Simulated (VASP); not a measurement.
A run of VASP 6.6.1:

File INCAR:

```
  PREC = Accurate
  ENCUT = 400
  EDIFF = 1E-6
  ISMEAR = 0
  SIGMA = 0.05
  LREAL = F
  LASPH = T
  NELM = 120
  ALGO = Normal
  ISIF = 2
  LWAVE = F
  LCHARG = T
  LDIPOL = T
  IDIPOL = 3
  DIPOL = 0.5 0.5 0.367
  GGA = PE
  IVDW = 12
  LELF = T
  LVHAR = T
  LVACPOTAV = T
  NBANDS = 38
  GGA_COMPAT = F
  NELMDL = -8
```

KPOINTS

```
Automatic mesh
0
Gamma
  9 9 1
```

POSCAR

```
As
1.0
    3.5713375816      0.0000000000      0.0000000000
   -1.7856687908      3.0928690711      0.0000000000
    0.0000000000      0.0000000000     20.2952790253
As
4
Direct
    0.3333333333      0.6666666667      0.2904104675
    0.6666666667      0.3333333333      0.2217264416
    0.5000000000      1.3333333333      0.5124276950
    0.8333333333      1.0000000000      0.4437457529
```

Potentials or basis: VASP PAW PBE potentials, release 64 (As_d).

Launch:

```bash
$ cat potpaw_PBE.64/As_d/POTCAR > POTCAR
$ mpirun -np 1 vasp_std > vasp.out
```

Hardware: 1 thread of AMD EPYC 7R43 64-Core Processor (Zen 3) (shared host).

Estimate the wall time of this run.

Run time: 9.7 min on 1 thread of AMD EPYC 7R43 64-Core Processor (Zen 3), with other jobs on the host, peak memory 0.32 GiB. Counts: scf iterations 24, k points 41.
